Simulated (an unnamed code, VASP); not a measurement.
One calculation of NiO, two programs

```xyz
2
Lattice="0.0000 2.0859 2.0859 2.0859 0.0000 2.0859 2.0859 2.0859 0.0000" Properties=species:S:1:pos:R:3 pbc="T T T"
Ni    0.0000    0.0000    0.0000
O     2.0859    2.0859    2.0859
```

Alike in both runs: task relaxation of cell and atoms; functional PBE exchange alone; k mesh 11 × 11 × 11; occupations fermi-dirac, width 0.05 eV; collinear spin.

|  | VASP | unnamed code |
| --- | --- | --- |
| version | VASP 6.6.1 | unnamed code |
| potentials or method | VASP PAW PBE potentials, release 64 (Ni, O) | unnamed-code PAW |
| plane-wave cutoff (eV) | 600 | 420 |
| valence electrons in the cell | 16 | 24 |

The unnamed code gave:

- net moment per atom (μB): 1.00
- size of the moment on the site where the two differ most (μB): 1.61
- relaxed volume (Å³/atom): 10.85
- relaxed cell length with the largest relative difference (Å): 3.131

Q: What did VASP give for the same quantities?

A: net moment per atom (μB): 0.00; size of the moment on the site where the two differ most (μB): 0.00; relaxed volume (Å³/atom): 10.30; relaxed cell length with the largest relative difference (Å): 3.077.

The net moments are unlike, so the other rows may belong to different states. VASP's potentials were made for PBE, not for PBE exchange alone. Site moments also hang on the region over which each program counts them. VASP's potentials hold 16 valence electrons a cell and the unnamed code's 24, so a difference there can come from the potentials and not from the codes.

Noted on the unnamed code's run: the volume moved by over 15 %; the plane-wave basis is chosen anew once the cell has moved, so the energies of steps on either side of that aren't comparable.

Run times:

|  | VASP | unnamed code |
| --- | --- | --- |
| wall time | not given | 11 s |
| run on | 1 core | 2 threads |
| processor | AMD EPYC 7R13 | Arm Neoverse V2 |
| launch command | `mpirun -np 1 vasp_std > vasp.out` | `dft run input.yaml --threads 2 --pin off --max-ram 5120MiB --backend cpu --events-out ev --progress --plain --runs-dir out` |

Each run was timed once on a shared host, so it is rough. The unnamed code's time covers its whole relaxation, of 9 steps. The unnamed code was a development build. These times show the scale of the cost.
